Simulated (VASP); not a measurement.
## ZnSe: single point with PBE

ZnSe:

```
CELL_PARAMETERS angstrom
0.00000 2.83380 2.83380
2.83380 0.00000 2.83380
2.83380 2.83380 0.00000
ATOMIC_POSITIONS crystal
Zn 0.00000 0.00000 0.00000
Se 0.25000 0.25000 0.25000
```

```yaml
Program: VASP 6.6.1
Task: single point
Functional: PBE
Potentials_or_basis: VASP PAW PBE potentials, release 64 (Zn, Se)
Cutoff: 500 eV
k_mesh: 4 × 4 × 4
Occupations: gaussian, width 0.02 eV
Spin: no spin polarisation
```

* Pressure: 2.7 GPa
* Band gap on the k mesh: 1.28 eV

Levels at points of the mesh, in eV from the valence-band top:
| k point | band 7 | band 8 | band 9 | band 10 | band 11 | band 12 |
| --- | --- | --- | --- | --- | --- | --- |
| (0.00, 0.00, 0.00) | 0.00 | 0.00 | 0.00 | 1.28 | 5.78 | 5.78 |
| (0.50, 0.00, 0.00) | -5.24 | -0.87 | -0.87 | 2.53 | 6.36 | 6.36 |
| (0.50, 0.50, 0.00) | -4.77 | -2.19 | -2.19 | 2.96 | 3.44 | 10.74 |

It took 14 s on 1 thread of Intel(R) Xeon(R) Processor (Emerald Rapids), on a shared host, peak memory 0.16 GiB.

Caveat: the k points lie up to 0.48 Å⁻¹ apart. As with any semilocal functional, this PBE gap is likely too small.
